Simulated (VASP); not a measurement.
Here is a VASP 6.6.1 calculation.

The input INCAR:

```
PREC = Accurate
ENCUT = 520
EDIFF = 1E-7
ISMEAR = 0
SIGMA = 0.1
LREAL = F
LASPH = T
NELM = 100
ALGO = Normal
ISIF = 2
LWAVE = F
LCHARG = F
LDIPOL = T
IDIPOL = 3
DIPOL = 0.5 0.5 0.329
GGA = CA
IBRION = 2
NSW = 36
EDIFFG = -0.025
```

KPOINTS

```
Automatic mesh
0
Gamma
  6 6 1
```

File POSCAR:

```
Al
1.0
    5.6336864727      0.0000000000      0.0000000000
   -2.8168432363      4.8789156023      0.0000000000
    0.0000000000      0.0000000000     20.0321727095
Al
13
Selective dynamics
Direct
    0.3333333333      0.1666666667      0.1996787896  F F F
    0.3333333333      0.6666666667      0.1996787896  F F F
    0.8333333333      0.1666666667      0.1996787896  F F F
    0.8333333333      0.6666666667      0.1996787896  F F F
    0.1666666667      0.3333333333      0.3128097176  F F F
    0.1666666667      0.8333333333      0.3128097176  F F F
    0.6666666667      0.3333333333      0.3128097176  F F F
    0.6666666667      0.8333333333      0.3128097176  F F F
    0.0000000000      0.0000000000      0.4259234799  F F F
    0.0000000000      0.5000000000      0.4259234799  F F F
    0.5000000000      0.0000000000      0.4259234799  F F F
    0.5000000000      0.5000000000      0.4259234799  F F F
    0.3333333333      0.1666666667      0.5191458091  F F T
```

Potentials or basis: VASP PAW LDA potentials, release 64 (Al).

Run with:

```bash
$ cat potpaw_LDA.64/Al/POTCAR > POTCAR
$ mpirun -np 1 vasp_std > vasp.out
```

(1) Predict the band gap on the k mesh.

(2) Estimate the energy gained by relaxing.

Answers

(1) zero (an odd number of electrons rules out a gap without spin polarisation).

(2) 18.7 meV/atom.

Time and hardware: the LDA relaxation behind this (13 atoms in its input) took 10 min of wall time on one MPI rank of AMD EPYC 7R13. The host was shared with other jobs.
